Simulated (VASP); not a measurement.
**Mo30Ru (a cell with a defect): single point with PBE**

The system is Mo30Ru (a cell with a defect).

```
CELL_PARAMETERS angstrom
0.00000 6.32262 6.32262
6.32262 0.00000 6.32262
6.32262 6.32262 0.00000
ATOMIC_POSITIONS crystal
Mo 0.99784 0.99916 0.99928
Mo 0.12218 0.12351 0.12361
Mo 0.25036 0.25160 0.25213
Mo 0.99736 0.99882 0.50324
Mo 0.12379 0.12504 0.62530
Mo 0.24983 0.25127 0.75452
Mo 0.37640 0.37763 0.87060
Mo 0.99755 0.50324 0.99896
Mo 0.12357 0.62521 0.12509
Mo 0.24977 0.75455 0.25115
Mo 0.37647 0.86981 0.37802
Mo 0.00746 0.49787 0.49767
Mo 0.12674 0.62562 0.62608
Mo 0.25329 0.74864 0.74841
Mo 0.37096 0.87447 0.87476
Mo 0.50185 0.99889 0.99885
Mo 0.62380 0.12494 0.12520
Mo 0.75315 0.25120 0.25113
Mo 0.86870 0.37773 0.37806
Mo 0.49654 0.00890 0.49783
Mo 0.62423 0.12827 0.62583
Mo 0.74724 0.25458 0.74852
Mo 0.87311 0.37234 0.87465
Mo 0.49619 0.49768 0.00877
Mo 0.62466 0.62581 0.12811
Mo 0.74702 0.74852 0.25470
Mo 0.87326 0.87450 0.37250
Mo 0.62151 0.62289 0.62290
Mo 0.74728 0.74872 0.74887
Mo 0.87580 0.87724 0.87703
Ru 0.40336 0.40489 0.40471
```

- Program: VASP 6.6.1
- Task: single point
- Functional: PBE
- Potentials or basis: VASP PAW PBE potentials, release 64 (Mo_sv, Ru_pv)
- Cutoff: 400 eV
- k mesh: 1 × 1 × 1
- Occupations: methfessel-paxton, width 0.1 eV
- Spin: no spin polarisation
- Dipole correction: no
- Further INCAR settings: LREAL = Auto; ALGO = Normal; EDIFF = 1e-06; NBANDS = 238

```yaml
Pressure: -13.6 GPa
Largest_force: 2.395 eV/Å
```

Forces in eV/Å, atoms in the order of the input:
```
Mo   0.042  0.042  0.035
Mo  -0.040 -0.046 -0.041
Mo   0.177  0.179  0.184
Mo   0.013  0.019  0.088
Mo   0.063  0.059 -0.038
Mo   0.166  0.168  0.224
Mo   0.134  0.130 -0.226
Mo   0.008  0.079  0.008
Mo   0.065 -0.036  0.064
Mo   0.169  0.241  0.163
Mo   0.138 -0.242  0.139
Mo   0.319  0.022  0.011
Mo  -0.105  0.085  0.093
Mo   0.024  0.058  0.041
Mo  -0.101  0.016  0.022
Mo   0.085  0.015  0.009
Mo  -0.038  0.065  0.068
Mo   0.239  0.172  0.162
Mo  -0.242  0.134  0.138
Mo   0.015  0.309  0.010
Mo   0.091 -0.098  0.092
Mo   0.056  0.019  0.047
Mo   0.018 -0.097  0.020
Mo   0.024  0.028  0.324
Mo   0.085  0.078 -0.112
Mo   0.052  0.059  0.029
Mo   0.016  0.011 -0.093
Mo  -0.135 -0.138 -0.137
Mo  -0.019 -0.013 -0.009
Mo   0.068  0.068  0.057
Ru  -1.386 -1.389 -1.373
```

Stress tensor (GPa, compression positive):
```
-13.59  -0.17  -0.17
 -0.17 -13.57  -0.17
 -0.17  -0.17 -13.61
```

Levels at points of the mesh, in eV from the Fermi level:
```
           k point  band 214  band 215  band 216  band 217  band 218  band 219  band 220  band 221
(0.00, 0.00, 0.00)     -0.43     -0.43     -0.38      0.00      0.00      0.49      0.78      0.82
```

Wall time 8.2 min on 1 thread of Intel Xeon 8259CL, with other jobs on the host, peak memory 0.48 GiB.

Caveat: the k points lie up to 0.86 Å⁻¹ apart.
